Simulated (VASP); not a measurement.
# MgF2 (Fm-3m) in VASP: notebook

Runs on MgF2. Level: PBEsol. Tasks: single point.

Everything below comes from runs of VASP 6.6.1. Logs are shortened: lines on timing, memory, paths and dates and some standing lists are left out, and cuts for length are marked.

## Step 1: The cell of the first run

It takes space group Fm-3m (No. 225, cubic). The conventional cell has a = 5.334 Å, b = 5.334 Å, c = 5.334 Å, α = 90.00°, β = 90.00°, γ = 90.00°. Mg (site symmetry m-3m) has 8 F at 2.31 Å within 3.1 Å. F (site symmetry -43m) has 4 Mg at 2.31 Å and 6 F at 2.67 Å within 3.1 Å.

## Step 2: Single point, PBEsol (Cd replaced by Mg, lengths x 0.993, strained)

INCAR

```
SYSTEM = MgF2
PREC     = Accurate       ! precision mode
ENCUT    = 600            ! plane-wave cutoff, eV
EDIFF    = 1E-6           ! SCF threshold, eV
ISMEAR   = 0              ! smearing method
SIGMA    = 0.1            ! smearing width, eV
LREAL    = .False.        ! projectors in reciprocal space
LASPH    = .True.         ! aspherical terms in the spheres
NELM     = 120            ! most SCF steps
ALGO     = Normal         ! electronic algorithm
ISIF     = 2              ! what is computed and relaxed
LWAVE    = .False.        ! write WAVECAR
LCHARG   = .False.        ! write CHGCAR
GGA      = PS             ! functional
NBANDS   = 15             ! bands
GGA_COMPAT= .False.
```

KPOINTS

```
Automatic mesh
0
Gamma
  6 6 6
  0 0 0
```

POSCAR

```
MgF2
1.0
    0.0000000000      2.6669115167      2.6669115167
    2.6669115167      0.0000000000      2.6669115167
    2.6669115167      2.6669115167      0.0000000000
Mg F
1 2
Direct
    0.0000000000      0.0000000000      0.0000000000
    0.2500000000      0.2500000000      0.2500000000
    0.7500000000      0.7500000000      0.7500000000
```

Potentials or basis: VASP PAW PBE potentials, release 64 (Mg, F).

Launch:

```
$ cat potpaw_PBE.64/Mg/POTCAR potpaw_PBE.64/F/POTCAR > POTCAR
$ mpirun -np 1 vasp_std > vasp.out
```

OUTCAR:

```text
SYSTEM = MgF2
   PREC = Accurate
   ENCUT = 600
   EDIFF = 1E-6
   ISMEAR = 0
   LREAL = .False.
   LASPH = .True.
   NELM = 120
   ISIF = 2
   GGA = PS

 ion  position               nearest neighbor table
   1  0.000  0.000  0.000-   3 2.31   3 2.31   3 2.31   2 2.31   3 2.31   2 2.31   2 2.31   2 2.31

   2  0.250  0.250  0.250-   1 2.31   1 2.31   1 2.31   1 2.31
   3  0.750  0.750  0.750-   1 2.31   1 2.31   1 2.31   1 2.31

  LATTYP: Found a face centered cubic cell.
 ALAT       =     5.3338230334

  Lattice vectors:

 A1 = (   0.0000000000,   2.6669115167,   2.6669115167)
 A2 = (   2.6669115167,   0.0000000000,   2.6669115167)
 A3 = (   2.6669115167,   2.6669115167,   0.0000000000)

Analysis of symmetry for initial positions (statically):
=====================================================================
 Subroutine PRICEL returns:
 Original cell was already a primitive cell.

 Routine SETGRP: Setting up the symmetry group for a
 face centered cubic supercell.

 Subroutine GETGRP returns: Found 48 space group operations
 (whereof 48 operations were pure point group operations)
 out of a pool of 48 trial point group operations.

The static configuration has the point symmetry O_h .

Analysis of symmetry for dynamics (positions and initial velocities):
=====================================================================
 Subroutine PRICEL returns:
 Original cell was already a primitive cell.

 Routine SETGRP: Setting up the symmetry group for a
 face centered cubic supercell.

 Subroutine GETGRP returns: Found 48 space group operations
 (whereof 48 operations were pure point group operations)
 out of a pool of 48 trial point group operations.

The dynamic configuration has the point symmetry O_h .

 Subroutine INISYM returns: Found 48 space group operations
 (whereof 48 operations are pure point group operations),
 and found     1 'primitive' translations

----------------------------------------------------------------------------------------

                                     Primitive cell

  volume of cell :      37.9364

  direct lattice vectors                    reciprocal lattice vectors
     0.000000000  2.666911517  2.666911517    -0.187482786  0.187482786  0.187482786
     2.666911517  0.000000000  2.666911517     0.187482786 -0.187482786  0.187482786
     2.666911517  2.666911517  0.000000000     0.187482786  0.187482786 -0.187482786

[... 85 lines left out ...]
   TEBEG  =    0.0;   TEEND  =   0.0 temperature during run
   PSTRESS=    0.0 pullay stress
   NELECT =      16.0000    total number of electrons
   NUPDOWN=      -1.0000    fix difference up-down
   EMIN   =  10.00;   EMAX   =-10.00  energy-range for DOS
   EFERMI =   0.00;   METHOD = LEGACY
   ISMEAR =     0;   SIGMA  =   0.10  broadening in eV -4-tet -1-fermi 0-gaus
   EFERMI_NEDOS =   21; number of points for ismear=-14 and -15
   IALGO  =     38    algorithm
   IMIX   =      4    mixing-type and parameters
     AMIX     =   0.40;   BMIX     =  1.00
     AMIX_MAG =   1.60;   BMIX_MAG =  1.00
  volume/ion in A,a.u.               =      12.65        85.34
  Fermi-wavevector in a.u.,A,eV,Ry     =   1.227711  2.320038 20.507719  1.507275
  Thomas-Fermi vector in A             =   2.362664
   LORBIT       =      0    0 simple, 1 ext, 2 COOP (PROOUT), +10 PAW based schemes
   GGA     = PS    functional components
   LHFCALC =     F    Hartree Fock is set to
   AEXX    =    0.0000 exact exchange contribution
   IVDW    =     0    specifies the selected vdW correction
   LEPSILON=     F    determine dielectric tensor
   LRPA    =     F    only Hartree local field effects (RPA)
 non-spin polarized calculation
 Gauss-broadening in eV      SIGMA  =   0.10
  energy-cutoff  :      600.00
  volume of cell :       37.94
 maximum number of plane-waves:      1303
   NGX = 15   NGY = 15   NGZ = 15

 number of electron      15.9999997 magnetization

 Free energy of the ion-electron system (eV)
  ---------------------------------------------------
  ext. energy  EPLUGINS =         0.00000000
  ---------------------------------------------------
  free energy    TOTEN  =       -15.39590546 eV

  energy without entropy =      -15.39590546  energy(sigma->0) =      -15.39590546

 E-fermi :  -0.9753     XC(G=0):  -9.3513

 val. band max:       -1.4640916100   @ k =   0.5000   0.5000   0.0000
 cond. band min:       3.3839459617   @ k =   0.0000   0.0000   0.0000
 fundamental gap:      4.8480375717
 Fermi energy:        -0.9752589717

 k-point     1 :       0.0000    0.0000    0.0000
  band No.  band energies     occupation
      1     -21.7401      2.00000
      2     -20.5874      2.00000
      3      -3.4266      2.00000
      4      -3.4266      2.00000
      5      -3.4266      2.00000
      6      -1.9595      2.00000
      7      -1.9595      2.00000
      8      -1.9595      2.00000
      9       3.3839      0.00000
     10      11.8463      0.00000
     11      11.8463      0.00000
     12      11.8463      0.00000
     13      15.5917      0.00000
     14      15.5917      0.00000
[... 257 lines left out ...]
      2     -21.0156      2.00000
      3      -4.7558      2.00000
      4      -4.2577      2.00000
      5      -3.4994      2.00000
      6      -2.3670      2.00000
      7      -1.6587      2.00000
      8      -1.5233      2.00000
      9       8.7511      0.00000
     10       9.7446      0.00000
     11       9.7959      0.00000
     12      11.7712      0.00000
     13      14.1949      0.00000
     14      17.3120      0.00000
     15      17.5888      0.00000

------------------------ aborting loop because EDIFF is reached ----------------------------------------

  FORCE on cell =-STRESS in cart. coord.  units (eV):
  Direction    XX          YY          ZZ          XY          YZ          ZX
  --------------------------------------------------------------------------------------
  -------------------------------------------------------------------------------------
  Total       -3.9415403     -3.9415403     -3.9415403      0.0000000     -0.0000000     -0.0000000
  in kB     -166.4641566   -166.4641566   -166.4641566      0.0000000     -0.0000000     -0.0000000
  external PRESSURE =    -166.4641566 kB  Pullay stress =       0.0000000 kB

 VOLUME and BASIS-vectors are now :
 -----------------------------------------------------------------------------
  energy-cutoff  :      600.00
  volume of cell :       37.94
      direct lattice vectors                 reciprocal lattice vectors
     0.000000000  2.666911517  2.666911517    -0.187482786  0.187482786  0.187482786
     2.666911517  0.000000000  2.666911517     0.187482786 -0.187482786  0.187482786
     2.666911517  2.666911517  0.000000000     0.187482786  0.187482786 -0.187482786

 POSITION                                       TOTAL-FORCE (eV/Angst)
 -----------------------------------------------------------------------------------
      0.00000      0.00000      0.00000        -0.000000     -0.000000     -0.000000
      1.33346      1.33346      1.33346        -0.000000     -0.000000     -0.000000
      4.00037      4.00037      4.00037         0.000000      0.000000      0.000000
 -----------------------------------------------------------------------------------
    total drift:                               -0.000000      0.000000      0.000000

  FREE ENERGIE OF THE ION-ELECTRON SYSTEM (eV)
  ---------------------------------------------------
  free  energy   TOTEN  =       -15.3959054562 eV

  energy  without entropy=      -15.3959054562  energy(sigma->0) =      -15.39590546
```

OSZICAR:

```text
N       E                     dE             d eps       ncg     rms          rms(c)
DAV:   1     0.721321457524E+02    0.72132E+02   -0.92970E+03   528   0.109E+03
DAV:   2    -0.135309742737E+02   -0.85663E+02   -0.76539E+02   606   0.230E+02
DAV:   3    -0.166842327034E+02   -0.31533E+01   -0.31452E+01   613   0.428E+01
DAV:   4    -0.166960957271E+02   -0.11863E-01   -0.11863E-01   557   0.307E+00
DAV:   5    -0.166961516461E+02   -0.55919E-04   -0.55919E-04   655   0.207E-01    0.643E+00
DAV:   6    -0.154477100204E+02    0.12484E+01   -0.30652E+00   557   0.157E+01    0.234E+00
DAV:   7    -0.154088531378E+02    0.38857E-01   -0.32420E-02   515   0.163E+00    0.137E+00
DAV:   8    -0.153955103707E+02    0.13343E-01   -0.40166E-02   501   0.228E+00    0.210E-01
DAV:   9    -0.153961385325E+02   -0.62816E-03   -0.46075E-03   592   0.597E-01    0.166E-01
DAV:  10    -0.153958964081E+02    0.24212E-03   -0.12833E-03   550   0.354E-01    0.936E-03
DAV:  11    -0.153959057269E+02   -0.93188E-05   -0.30604E-05   564   0.482E-02    0.676E-03
DAV:  12    -0.153959054562E+02    0.27074E-06   -0.31529E-06   564   0.151E-02
   1 F= -.15395905E+02 E0= -.15395905E+02  d E =-.331172E-13
```

stdout:

```text
POSCAR found type information on POSCAR MgF
 POSCAR found :  2 types and       3 ions
 scaLAPACK will be used
 -----------------------------------------------------------------------------
|                                                                             |
|                                                                             |
|     You enforced a specific xc type in the INCAR file but a different       |
|     I HOPE YOU KNOW WHAT YOU ARE DOING!                                     |
|                                                                             |
 -----------------------------------------------------------------------------

 LDA part: xc-table for (Slater+PW92), standard interpolation
 POSCAR, INCAR and KPOINTS ok, starting setup
 FFT: planning ... GRIDC
 FFT: planning ... GRID_SOFT
 FFT: planning ... GRID
 WAVECAR not read
 entering main loop
```

Wall time 9.3 s (1 thread of Intel Xeon Platinum 8488C (Sapphire Rapids), shared host); peak memory 0.16 GiB.

What came out:

```yaml
Free_energy: -15.3959 eV
Pressure: -16.6 GPa
Band_gap_on_the_k_mesh: 4.85 eV (least direct gap 5.34 eV)
```

Caveat: the cell differs from its parent crystal (Cd replaced by Mg, lengths x 0.993, strained); the cell stands under tension; the PAW data sets were made with another functional, which shifts forces and pressure a little. A k mesh can miss the band edges.

## Step 3: Single point, PBEsol (Cd replaced by Mg, lengths x 0.993, strained)

INCAR

```
ALGO     = Normal         # electronic algorithm
EDIFF    = 1E-6           # SCF threshold, eV
ENCUT    = 600            # plane-wave cutoff, eV
GGA      = PS             # functional
GGA_COMPAT= F            
ISIF     = 2              # what is computed and relaxed
ISMEAR   = 0              # smearing method
LASPH    = T              # aspherical terms in the spheres
LCHARG   = F              # write CHGCAR
LREAL    = F              # projectors in reciprocal space
LWAVE    = F              # write WAVECAR
NBANDS   = 15             # bands
NELM     = 120            # most SCF steps
PREC     = Accurate       # precision mode
SIGMA    = 0.02           # smearing width, eV
```

KPOINTS

```
k-points
0
Gamma
  8 8 8
```

POSCAR is that of step 2.

Potentials or basis: VASP PAW PBE potentials, release 64 (Mg, F).

Launch:

```
$ cat potpaw_PBE.64/Mg/POTCAR potpaw_PBE.64/F/POTCAR > POTCAR
$ mpirun -np 1 vasp_std > vasp.out
```

OUTCAR:

```text
EDIFF = 1E-6
   ENCUT = 600
   GGA = PS
   ISIF = 2
   ISMEAR = 0
   LASPH = T
   LREAL = F
   NELM = 120
   PREC = Accurate

 ion  position               nearest neighbor table
   1  0.000  0.000  0.000-   3 2.31   3 2.31   3 2.31   2 2.31   3 2.31   2 2.31   2 2.31   2 2.31

   2  0.250  0.250  0.250-   1 2.31   1 2.31   1 2.31   1 2.31
   3  0.750  0.750  0.750-   1 2.31   1 2.31   1 2.31   1 2.31

  LATTYP: Found a face centered cubic cell.
 ALAT       =     5.3338230334

  Lattice vectors:

 A1 = (   0.0000000000,   2.6669115167,   2.6669115167)
 A2 = (   2.6669115167,   0.0000000000,   2.6669115167)
 A3 = (   2.6669115167,   2.6669115167,   0.0000000000)

Analysis of symmetry for initial positions (statically):
=====================================================================
 Subroutine PRICEL returns:
 Original cell was already a primitive cell.

 Routine SETGRP: Setting up the symmetry group for a
 face centered cubic supercell.

 Subroutine GETGRP returns: Found 48 space group operations
 (whereof 48 operations were pure point group operations)
 out of a pool of 48 trial point group operations.

The static configuration has the point symmetry O_h .

Analysis of symmetry for dynamics (positions and initial velocities):
=====================================================================
 Subroutine PRICEL returns:
 Original cell was already a primitive cell.

 Routine SETGRP: Setting up the symmetry group for a
 face centered cubic supercell.

 Subroutine GETGRP returns: Found 48 space group operations
 (whereof 48 operations were pure point group operations)
 out of a pool of 48 trial point group operations.

The dynamic configuration has the point symmetry O_h .

 Subroutine INISYM returns: Found 48 space group operations
 (whereof 48 operations are pure point group operations),
 and found     1 'primitive' translations

----------------------------------------------------------------------------------------

                                     Primitive cell
[... 119 lines left out ...]
   LHFCALC =     F    Hartree Fock is set to
   AEXX    =    0.0000 exact exchange contribution
   IVDW    =     0    specifies the selected vdW correction
   LEPSILON=     F    determine dielectric tensor
   LRPA    =     F    only Hartree local field effects (RPA)
 non-spin polarized calculation
 Gauss-broadening in eV      SIGMA  =   0.02
  energy-cutoff  :      600.00
  volume of cell :       37.94
 maximum number of plane-waves:      1283
   NGX = 15   NGY = 15   NGZ = 15

 number of electron      15.9999997 magnetization

 Free energy of the ion-electron system (eV)
  ---------------------------------------------------
  ext. energy  EPLUGINS =         0.00000000
  ---------------------------------------------------
  free energy    TOTEN  =       -15.39604376 eV

  energy without entropy =      -15.39604376  energy(sigma->0) =      -15.39604376

 E-fermi :  -1.2746     XC(G=0):  -9.3513

 val. band max:       -1.4641120208   @ k =   0.5000   0.5000   0.0000
 cond. band min:       3.3839358458   @ k =   0.0000   0.0000   0.0000
 fundamental gap:      4.8480478666
 Fermi energy:        -1.2745521723

 k-point     1 :       0.0000    0.0000    0.0000
  band No.  band energies     occupation
      1     -21.7401      2.00000
      2     -20.5874      2.00000
      3      -3.4266      2.00000
      4      -3.4266      2.00000
      5      -3.4266      2.00000
      6      -1.9595      2.00000
      7      -1.9595      2.00000
      8      -1.9595      2.00000
      9       3.3839      0.00000
     10      11.8463      0.00000
     11      11.8463      0.00000
     12      11.8463      0.00000
     13      15.5917      0.00000
     14      15.5917      0.00000
[... 401 lines left out ...]
      2     -21.1164      2.00000
      3      -4.1923      2.00000
      4      -4.0303      2.00000
      5      -2.9894      2.00000
      6      -2.9710      2.00000
      7      -2.0087      2.00000
      8      -1.9643      2.00000
      9       8.1093      0.00000
     10       8.7757      0.00000
     11      12.0738      0.00000
     12      12.5048      0.00000
     13      14.2485      0.00000
     14      15.5462      0.00000
     15      19.2763      0.00000

 [... further k-points ...]
[... 5 lines left out ...]
  --------------------------------------------------------------------------------------
  -------------------------------------------------------------------------------------
  Total       -3.9421903     -3.9421903     -3.9421903     -0.0000000     -0.0000000      0.0000000
  in kB     -166.4916110   -166.4916110   -166.4916110     -0.0000000     -0.0000000      0.0000000
  external PRESSURE =    -166.4916110 kB  Pullay stress =       0.0000000 kB

 VOLUME and BASIS-vectors are now :
 -----------------------------------------------------------------------------
  energy-cutoff  :      600.00
  volume of cell :       37.94
      direct lattice vectors                 reciprocal lattice vectors
     0.000000000  2.666911517  2.666911517    -0.187482786  0.187482786  0.187482786
     2.666911517  0.000000000  2.666911517     0.187482786 -0.187482786  0.187482786
     2.666911517  2.666911517  0.000000000     0.187482786  0.187482786 -0.187482786

 POSITION                                       TOTAL-FORCE (eV/Angst)
 -----------------------------------------------------------------------------------
      0.00000      0.00000      0.00000         0.000000      0.000000      0.000000
      1.33346      1.33346      1.33346         0.000000      0.000000      0.000000
      4.00037      4.00037      4.00037        -0.000000     -0.000000     -0.000000
 -----------------------------------------------------------------------------------
    total drift:                               -0.000000      0.000000      0.000000

  FREE ENERGIE OF THE ION-ELECTRON SYSTEM (eV)
  ---------------------------------------------------
  free  energy   TOTEN  =       -15.3960437564 eV

  energy  without entropy=      -15.3960437564  energy(sigma->0) =      -15.39604376
```

Run time: 12 s. Hardware: 1 thread of Intel Xeon Platinum 8488C (Sapphire Rapids), shared host; peak memory 0.17 GiB.

What came out:

| Property | Result |
| --- | --- |
| Free energy | -15.3960 eV |
| Pressure | -16.6 GPa |
| Band gap on the k mesh | 4.85 eV (least direct gap 5.34 eV) |

Caveat: the cell differs from its parent crystal (Cd replaced by Mg, lengths x 0.993, strained); the cell stands under tension; the PAW data sets were made with another functional, which shifts forces and pressure a little. A k mesh can miss the band edges.
